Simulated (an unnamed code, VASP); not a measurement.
# ZnS in VASP and in the unnamed code

File POSCAR:

```
ZnS
1.0
    5.4093000000      0.0000000000      0.0000000000
    0.0000000000     -5.4093000000      0.0000000000
    0.0000000000      0.0000000000     -5.4093000000
Zn S
4 4
Direct
    0.0002121702      0.4801457335      0.5392114475
    0.5487798946     -0.0067969538      0.4040688732
    0.5171745321      0.5148578825     -0.0107320082
   -0.0081633874      0.0229759360     -0.0385623114
    0.6878159632      0.7836337330      0.8013350189
    0.2372179583      0.2384156535      0.7632558168
    0.2895366852      0.7502722005      0.2753884694
    0.7274261837      0.2164958148      0.2660346938
```

Contents of INCAR.step1:

```
PREC     = Accurate       # precision mode
ENCUT    = 520            # plane-wave cutoff, eV
ISMEAR   = 0              # smearing method
SIGMA    = 0.05           # smearing width, eV
LREAL    = F              # projectors in reciprocal space
LASPH    = T              # aspherical terms in the spheres
NELM     = 80             # most SCF steps
NBANDS   = 46             # bands
GGA      = PE             # functional
ALGO     = Normal         # electronic algorithm
EDIFF    = 1E-4           # SCF threshold, eV
LWAVE    = T              # write WAVECAR
LCHARG   = F              # write CHGCAR
```

File INCAR.step2:

```
PREC     = Accurate       # precision mode
ENCUT    = 520            # plane-wave cutoff, eV
EDIFF    = 1E-6           # SCF threshold, eV
ISMEAR   = 0              # smearing method
SIGMA    = 0.05           # smearing width, eV
LREAL    = F              # projectors in reciprocal space
LASPH    = T              # aspherical terms in the spheres
NELM     = 80             # most SCF steps
ALGO     = Normal         # electronic algorithm
ISIF     = 2              # what is computed and relaxed
LWAVE    = F              # write WAVECAR
LCHARG   = F              # write CHGCAR
METAGGA  = R2SCAN         # meta-GGA
LMIXTAU  = T            
NBANDS   = 46             # bands
ISTART   = 1
```

KPOINTS

```
regular mesh
0
Gamma
  4 4 4
```

Input for the unnamed code:

```yaml
crystal:
  lattice:
    - [5.4093, 0.0, 0.0]
    - [0.0, -5.4093, 0.0]
    - [0.0, 0.0, -5.4093]
  atoms:
    - { symbol: Zn, position: [0.0002121702, 0.4801457335, 0.5392114475] }
    - { symbol: Zn, position: [0.5487798946, -0.0067969538, 0.4040688732] }
    - { symbol: Zn, position: [0.5171745321, 0.5148578825, -0.0107320082] }
    - { symbol: Zn, position: [-0.0081633874, 0.022975936, -0.0385623114] }
    - { symbol: S, position: [0.6878159632, 0.783633733, 0.8013350189] }
    - { symbol: S, position: [0.2372179583, 0.2384156535, 0.7632558168] }
    - { symbol: S, position: [0.2895366852, 0.7502722005, 0.2753884694] }
    - { symbol: S, position: [0.7274261837, 0.2164958148, 0.2660346938] }
basis:
  ecutwfc: 500
kpoints:
  mp_grid: { grid: [4, 4, 4] }
hamiltonian:
  xc: r2scan
scf:
  occupations: { method: gaussian, width: 0.05 }
output:
  forces: true
  stress: true
  eigenvalues: true
```

Change from the starting cell: all atoms moved at random (sigma 0.22 Å a component).

Alike in both runs: task single point; functional r2SCAN; k mesh 4 × 4 × 4; occupations gaussian, width 0.05 eV; no spin polarisation.

|  | VASP | unnamed code |
| --- | --- | --- |
| version | VASP 6.6.1 | unnamed code |
| potentials or method | VASP PAW PBE potentials, release 64 (Zn, S) | scalar-relativistic, plane waves, PAW |
| plane-wave cutoff (eV) | 520 | 500 |
| valence electrons in the cell | 72 | 72 |

```csv
,VASP,unnamed code,unnamed code less VASP
gap on the k mesh at the Fermi level (eV),2.20,2.20,-0.003
least direct gap on the mesh (eV),2.20,2.20,-0.003
pressure (GPa),13.3,12.9,-0.41
"traceless stress, the component that is largest in VASP (GPa)",-16.88,-16.47,+0.406
rms of the force components (eV/Å),4.911,4.777,-0.1345
```

VASP's potentials were made for PBE, not for r2SCAN. Atom by atom the forces differ by 0.140 eV/Å (rms over components). With one functional, cell and mesh, what is left measures potentials, basis and numerics.

Cost of the runs:

|  | VASP | unnamed code |
| --- | --- | --- |
| wall time | not given | 24 s |
| run on | 1 core | 2 threads |
| processor | virtual AMD Turin | Intel Xeon Platinum 8259CL (Skylake/Cascade Lake) |
| launch command | `mpirun -np 1 vasp_std > vasp.out` | `dft run input.yaml --threads 2 --pin off --max-ram 5120MiB --backend cpu --events-out ev --progress --plain --runs-dir out` |

Each time is that of a single run on a host shared with other jobs, which can slow it. A run may also have computed things that aren't shown. The unnamed code was a development build. These times show the scale of the cost.
